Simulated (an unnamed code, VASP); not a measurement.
# One calculation of C, two programs

The input INCAR:

```
PREC = Accurate
ENCUT = 1000
EDIFF = 1E-8
ISMEAR = -1
SIGMA = 0.08
LREAL = F
LASPH = T
NELM = 120
ALGO = Normal
ISIF = 2
LWAVE = F
LCHARG = F
GGA = CA
LEFG = T
NBANDS = 11
GGA_COMPAT = F
```

Contents of KPOINTS:

```
regular mesh
0
Gamma
  20 20 20
```

File POSCAR:

```
C
1.0
    0.0000000000      1.7834000000      1.7834000000
    1.7834000000      0.0000000000      1.7834000000
    1.7834000000      1.7834000000      0.0000000000
C
2
Direct
    0.5000000000      0.5000000000      0.5000000000
    0.7500000000      0.7500000000      0.7500000000
```

Input for the unnamed code:

```yaml
crystal:
  lattice:
    - [0.0, 1.7834, 1.7834]
    - [1.7834, 0.0, 1.7834]
    - [1.7834, 1.7834, 0.0]
  atoms:
    - { symbol: C, position: [0.5, 0.5, 0.5] }
    - { symbol: C, position: [0.75, 0.75, 0.75] }
kpoints:
  mp_grid: { grid: [20, 20, 20] }
  band_path:
    path:
      - [0.0, 0.0, 0.0]
      - [0.5, 0.0, 0.5]
      - [0.625, 0.25, 0.625]
      - [0.375, 0.375, 0.75]
      - [0.0, 0.0, 0.0]
      - [0.5, 0.5, 0.5]
      - [0.5, 0.25, 0.75]
      - [0.5, 0.0, 0.5]
    npoints: 5
scf:
  occupations: { method: fermi_dirac, width: 0.08 }
hamiltonian:
  xc: lda
  pseudopotentials: { kind: paw }
output:
  forces: true
  stress: true
  eigenvalues: true
  efg: { contact_densities: true }
```

Alike in both runs: task electric field gradients; functional LDA; k mesh 20 × 20 × 20; occupations fermi-dirac, width 0.08 eV; no spin polarisation.

```csv
,VASP,unnamed code
version,VASP 6.6.1,unnamed code
potentials or method,"VASP PAW LDA potentials, release 64 (C_h)","PAW with the unnamed code's default frozen-core files, scalar-relativistic"
plane-wave cutoff (eV),1000,420
valence electrons in the cell,8,8
```

VASP gave:

- gap on the k mesh at the Fermi level (eV): 4.10

Estimate the unnamed code's values.

gap on the k mesh at the Fermi level (eV): 4.11.

LDA's correlation is that of Perdew and Zunger in VASP and of Perdew and Wang (1992) in the unnamed code.
